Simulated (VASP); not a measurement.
# Te2Pd in VASP: notebook

The runs below take Te2Pd through single point, with LDA, PBEsol.

Program: VASP 6.6.1. These are calculated values, not measurements. Logs are shortened: lines on timing, memory, paths and dates and some standing lists are left out, and cuts for length are marked.

## Step 1: The cell of the first run

The cell holds a slab with vacuum, 3 atoms: a = 3.988 Å, b = 3.988 Å, c = 30.618 Å, α = 90.00°, β = 90.00°, γ = 120.00°.

## Step 2: Single point, LDA

Input file INCAR:

```
  ALGO = Normal
  DIPOL = 0.5 0.5 0.294
  EDIFF = 1E-6
  ENCUT = 400
  GGA = CA
  GGA_COMPAT = False
  IDIPOL = 3
  ISIF = 2
  ISMEAR = 0
  LASPH = True
  LCHARG = True
  LDIPOL = True
  LELF = True
  LREAL = False
  LVACPOTAV = True
  LVHAR = True
  LWAVE = False
  NBANDS = 18
  NELM = 120
  NELMDL = -8
  PREC = Accurate
  SIGMA = 0.01
```

Input file KPOINTS:

```
k-points
0
Gamma
  6 6 1
```

Input file POSCAR:

```
Te2Pd
1.0
    3.9875892173      0.0000000000      0.0000000000
   -1.9937946086      3.4533535621      0.0000000000
    0.0000000000      0.0000000000     30.6184551592
Pd Te
1 2
Direct
    0.0000000000      0.0000000000      0.2939403687
    0.3333333333      0.6666666667      0.3393655957
    0.6666666667      0.3333333333      0.2485151418
```

Potentials or basis: VASP PAW LDA potentials, release 64 (Pd, Te).

The run is started by

```console
> cat potpaw_LDA.64/Pd/POTCAR potpaw_LDA.64/Te/POTCAR > POTCAR
> mpirun -np 1 vasp_std > vasp.out
```

OUTCAR:

```text
EDIFF = 1E-6
   ENCUT = 400
   GGA = CA
   ISIF = 2
   ISMEAR = 0
   LASPH = True
   LREAL = False
   NELM = 120
   NELMDL = -8
   PREC = Accurate

 ion  position               nearest neighbor table
   1  0.000  0.000  0.294-   3 2.69   3 2.69   3 2.69   2 2.69   2 2.69   2 2.69
   2  0.333  0.667  0.339-   1 2.69   1 2.69   1 2.69   3 3.61   3 3.61   3 3.61
   3  0.667  0.333  0.249-   1 2.69   1 2.69   1 2.69   2 3.61   2 3.61   2 3.61

  LATTYP: Found a hexagonal cell.
 ALAT       =     3.9875892173
 C/A-ratio  =     7.6784376451

  Lattice vectors:

 A1 = (   3.9875892173,   0.0000000000,   0.0000000000)
 A2 = (  -1.9937946086,   3.4533535621,   0.0000000000)
 A3 = (   0.0000000000,   0.0000000000,  30.6184551592)

Analysis of symmetry for initial positions (statically):
=====================================================================
 Subroutine PRICEL returns:
 Original cell was already a primitive cell.

 Routine SETGRP: Setting up the symmetry group for a
 hexagonal supercell.

 Subroutine GETGRP returns: Found 12 space group operations
 (whereof  6 operations were pure point group operations)
 out of a pool of 24 trial point group operations.

The static configuration has the point symmetry C_3v.
 The point group associated with its full space group is D_3d.

Analysis of symmetry for dynamics (positions and initial velocities):
=====================================================================
 Subroutine PRICEL returns:
 Original cell was already a primitive cell.

 Routine SETGRP: Setting up the symmetry group for a
 hexagonal supercell.

 Subroutine GETGRP returns: Found 12 space group operations
 (whereof  6 operations were pure point group operations)
 out of a pool of 24 trial point group operations.

The dynamic configuration has the point symmetry C_3v.
 The point group associated with its full space group is D_3d.

 Subroutine INISYM returns: Found 12 space group operations
 (whereof  6 operations are pure point group operations),
 and found     1 'primitive' translations

----------------------------------------------------------------------------------------

                                     Primitive cell

  volume of cell :     421.6331

  direct lattice vectors                    reciprocal lattice vectors
     3.987589217  0.000000000  0.000000000     0.250778088  0.144786797  0.000000000
    -1.993794609  3.453353562  0.000000000     0.000000000  0.289573593  0.000000000
     0.000000000  0.000000000 30.618455159     0.000000000  0.000000000  0.032660041

  length of vectors
     3.987589217  3.987589217 30.618455159     0.289573593  0.289573593  0.032660041

  position of ions in fractional coordinates (direct lattice)
     0.000000000  0.000000000  0.293940369
     0.333333333  0.666666667  0.339365596
     0.666666667  0.333333333  0.248515142

  ion indices of the primitive-cell ions
   primitive index   ion index
                 1           1
                 2           2
                 3           3

----------------------------------------------------------------------------------------

 KPOINTS: k-points

Automatic generation of k-mesh.
 Grid dimensions read from file:
 generate k-points for:    6    6    1

 Generating k-lattice:

  Cartesian coordinates                     Fractional coordinates (reciprocal lattice)
     0.041796348  0.024131133  0.000000000     0.166666667 -0.000000000  0.000000000
     0.000000000  0.048262266  0.000000000     0.000000000  0.166666667  0.000000000
     0.000000000  0.000000000  0.032660041     0.000000000  0.000000000  1.000000000

  Length of vectors
     0.048262266  0.048262266  0.032660041

  Shift w.r.t. Gamma in fractional coordinates (k-lattice)
     0.000000000  0.000000000  0.000000000

 Subroutine IBZKPT returns following result:
 ===========================================

 Found      7 irreducible k-points:

 Following reciprocal coordinates:
            Coordinates               Weight
  0.000000  0.000000  0.000000      1.000000
  0.166667 -0.000000  0.000000      6.000000
  0.333333 -0.000000  0.000000      6.000000
  0.500000  0.000000  0.000000      3.000000
  0.166667  0.166667  0.000000      6.000000
  0.333333  0.166667  0.000000     12.000000
  0.333333  0.333333  0.000000      2.000000
   k-points           NKPTS =      7   k-points in BZ     NKDIM =      7   number of bands    NBANDS=     18
   number of dos      NEDOS =    301   number of ions     NIONS =      3
   total plane-waves  NPLWV = 156800
   dimension x,y,z NGX =    28 NGY =   28 NGZ =  200
   dimension x,y,z NGXF=    56 NGYF=   56 NGZF=  400
   ions per type =               1   2
   NGX,Y,Z   is equivalent  to a cutoff of  11.67, 11.67, 10.86 a.u.
   NGXF,Y,Z  is equivalent  to a cutoff of  23.35, 23.35, 21.72 a.u.
 SYSTEM =  unknown system
   PREC   = accura    normal or accurate (medium, high low for compatibility)
   ISTART =      0    job   : 0-new  1-cont  2-samecut
   ICHARG =      2    charge: 1-file 2-atom 10-const
   ISPIN  =      1    spin polarized calculation?
   LNONCOLLINEAR =      F non collinear calculations
   LSORBIT =      F    spin-orbit coupling
   LASPH  =      T    aspherical Exc in radial PAW
   ENCUT  =  400.0 eV  29.40 Ry    5.42 a.u.   6.50  6.50 49.93*2*pi/ulx,y,z
   NELM   =    120;   NELMIN=  2; NELMDL= -8     # of ELM steps
   EDIFF  = 0.1E-05   stopping-criterion for ELM
   LREAL  =      F    real-space projection
   EDIFFG = 0.1E-04   stopping-criterion for IOM
   NSW    =      0    number of steps for IOM
   IBRION =     -1    ionic relax: 0-MD 1-quasi-New 2-CG
   NFREE  =      0    steps in history (QN), initial steepest desc. (CG)
   ISIF   =      2    stress and relaxation
   ISYM   =      2    0-nonsym 1-usesym 2-fastsym
   POTIM  = 0.5000    time-step for ionic-motion
   TEBEG  =    0.0;   TEEND  =   0.0 temperature during run
   PSTRESS=    0.0 pullay stress
   NELECT =      22.0000    total number of electrons
   NUPDOWN=      -1.0000    fix difference up-down
   EMIN   =  10.00;   EMAX   =-10.00  energy-range for DOS
   EFERMI =   0.00;   METHOD = LEGACY
   ISMEAR =     0;   SIGMA  =   0.01  broadening in eV -4-tet -1-fermi 0-gaus
   EFERMI_NEDOS =   21; number of points for ismear=-14 and -15
   IALGO  =     38    algorithm
   IMIX   =      4    mixing-type and parameters
     AMIX     =   0.40;   BMIX     =  1.00
     AMIX_MAG =   1.60;   BMIX_MAG =  1.00
  volume/ion in A,a.u.               =     140.54       948.44
  Fermi-wavevector in a.u.,A,eV,Ry     =   0.611746  1.156031  5.091744  0.374233
  Thomas-Fermi vector in A             =   1.667782
   LORBIT       =      0    0 simple, 1 ext, 2 COOP (PROOUT), +10 PAW based schemes
   GGA     = CA    functional components
   LHFCALC =     F    Hartree Fock is set to
   AEXX    =    0.0000 exact exchange contribution
   IVDW    =     0    specifies the selected vdW correction
   LEPSILON=     F    determine dielectric tensor
   LRPA    =     F    only Hartree local field effects (RPA)
 non-spin polarized calculation
 Gauss-broadening in eV      SIGMA  =   0.01
  energy-cutoff  :      400.00
  volume of cell :      421.63
 maximum number of plane-waves:      7791
 NGX is ok and might be reduce to    28
   NGX = 13   NGY = 13   NGZ = 99

 dipolmoment           0.000000      0.000000     -0.000003 electrons x Angstroem

 number of electron      22.0000007 magnetization

 dipolmoment           0.000000      0.000000      0.000004 electrons x Angstroem

 Free energy of the ion-electron system (eV)
  ---------------------------------------------------
  ext. energy  EPLUGINS =         0.00000000
  ---------------------------------------------------
  free energy    TOTEN  =       -14.58781322 eV

  energy without entropy =      -14.58781322  energy(sigma->0) =      -14.58781322

 E-fermi :  -2.5226     XC(G=0):  -2.3681

 val. band max:       -2.5968342193   @ k =   0.0000   0.0000   0.0000
 cond. band min:      -2.1803117060   @ k =   0.1667  -0.0000   0.0000
 fundamental gap:      0.4165225133
 Fermi energy:        -2.5225958812

 k-point     1 :       0.0000    0.0000    0.0000
  band No.  band energies     occupation
      1     -15.3281      2.00000
      2     -13.6286      2.00000
      3      -7.6232      2.00000
      4      -7.6189      2.00000
      5      -7.6189      2.00000
      6      -6.1599      2.00000
[... 10 lines left out ...]
     17       2.2518      0.00000
     18       2.6097      0.00000

 k-point     2 :       0.1667   -0.0000    0.0000
  band No.  band energies     occupation
      1     -15.0645      2.00000
      2     -13.5903      2.00000
      3      -7.6895      2.00000
      4      -7.5068      2.00000
      5      -7.3845      2.00000
      6      -6.3729      2.00000
[... 10 lines left out ...]
     17       2.6252      0.00000
     18       2.8651      0.00000

 k-point     3 :       0.3333   -0.0000    0.0000
  band No.  band energies     occupation
      1     -14.3977      2.00000
      2     -13.5573      2.00000
      3      -7.8222      2.00000
      4      -7.3338      2.00000
      5      -7.1900      2.00000
      6      -6.7303      2.00000
[... 10 lines left out ...]
     17       3.2086      0.00000
     18       3.6793      0.00000

 k-point     4 :       0.5000    0.0000    0.0000
  band No.  band energies     occupation
      1     -13.7899      2.00000
      2     -13.7369      2.00000
      3      -8.3737      2.00000
      4      -7.3034      2.00000
      5      -6.7651      2.00000
      6      -6.6699      2.00000
[... 10 lines left out ...]
     17       3.3193      0.00000
     18       4.5975      0.00000

 k-point     5 :       0.1667    0.1667    0.0000
  band No.  band energies     occupation
      1     -14.5966      2.00000
      2     -13.5494      2.00000
      3      -7.6582      2.00000
      4      -7.4458      2.00000
      5      -7.0535      2.00000
      6      -6.5393      2.00000
[... 10 lines left out ...]
     17       3.3324      0.00000
     18       3.4573      0.00000

 k-point     6 :       0.3333    0.1667    0.0000
  band No.  band energies     occupation
      1     -13.9442      2.00000
      2     -13.5844      2.00000
      3      -7.9836      2.00000
      4      -7.4788      2.00000
      5      -6.8996      2.00000
      6      -6.5352      2.00000
[... 10 lines left out ...]
     17       3.9801      0.00000
     18       4.3157      0.00000

 k-point     7 :       0.3333    0.3333    0.0000
  band No.  band energies     occupation
      1     -13.6421      2.00000
      2     -13.6420      2.00000
      3      -7.5610      2.00000
      4      -7.5610      2.00000
      5      -7.4820      2.00000
      6      -6.4666      2.00000
[... 10 lines left out ...]
     17       4.4249      0.00000
     18       5.0223      0.00000

------------------------ aborting loop because EDIFF is reached ----------------------------------------

  FORCE on cell =-STRESS in cart. coord.  units (eV):
  Direction    XX          YY          ZZ          XY          YZ          ZX
  --------------------------------------------------------------------------------------
  -------------------------------------------------------------------------------------
  Total       -2.0843129     -2.0843129     -1.6480200     -0.0000000      0.0000000      0.0000000
  in kB       -7.9202478     -7.9202478     -6.2623643     -0.0000000      0.0000000      0.0000000
  external PRESSURE =      -7.3676200 kB  Pullay stress =       0.0000000 kB

 VOLUME and BASIS-vectors are now :
 -----------------------------------------------------------------------------
  energy-cutoff  :      400.00
  volume of cell :      421.63
      direct lattice vectors                 reciprocal lattice vectors
     3.987589217  0.000000000  0.000000000     0.250778088  0.144786797  0.000000000
    -1.993794609  3.453353562  0.000000000     0.000000000  0.289573593  0.000000000
     0.000000000  0.000000000 30.618455159     0.000000000  0.000000000  0.032660041

 POSITION                                       TOTAL-FORCE (eV/Angst)
 -----------------------------------------------------------------------------------
      0.00000      0.00000      9.00000        -0.000000      0.000000     -0.000000
     -0.00000      2.30224     10.39085         0.000000     -0.000000     -0.572389
      1.99379      1.15112      7.60915        -0.000000      0.000000      0.572389
 -----------------------------------------------------------------------------------
    total drift:                                0.000000      0.000000      0.000077

  FREE ENERGIE OF THE ION-ELECTRON SYSTEM (eV)
  ---------------------------------------------------
  free  energy   TOTEN  =       -14.5878132159 eV

  energy  without entropy=      -14.5878132159  energy(sigma->0) =      -14.58781322

 vacuum level on the upper side and lower side of the slab         2.235         2.235
```

It took 85 s on 1 thread of Intel Xeon 8481C, shared host; peak memory 0.31 GiB.

What came out:

```yaml
Free_energy: -14.5878 eV
Largest_force: 0.572 eV/Å
Band_gap_on_the_k_mesh: 0.42 eV (least direct gap 0.82 eV)
```

Forces on the atoms (eV/Å):
```
Pd   0.000  0.000  0.000
Te   0.000  0.000 -0.572
Te   0.000  0.000  0.572
```

Levels at points of the mesh, in eV from the valence-band top:
| k point | band 7 | band 8 | band 9 | band 10 | band 11 | band 12 | band 13 | band 14 | band 15 | band 16 |
| --- | --- | --- | --- | --- | --- | --- | --- | --- | --- | --- |
| (0.00, 0.00, 0.00) | -3.56 | -2.07 | -0.81 | 0.00 | 0.00 | 1.68 | 1.68 | 3.92 | 4.06 | 4.62 |
| (0.50, 0.00, 0.00) | -3.30 | -3.23 | -2.73 | -2.06 | -1.74 | 1.01 | 1.45 | 3.49 | 4.88 | 5.79 |

Caveat: spin-orbit coupling is left out, which moves the levels of the heavy elements.

[end of part 1 of 2]
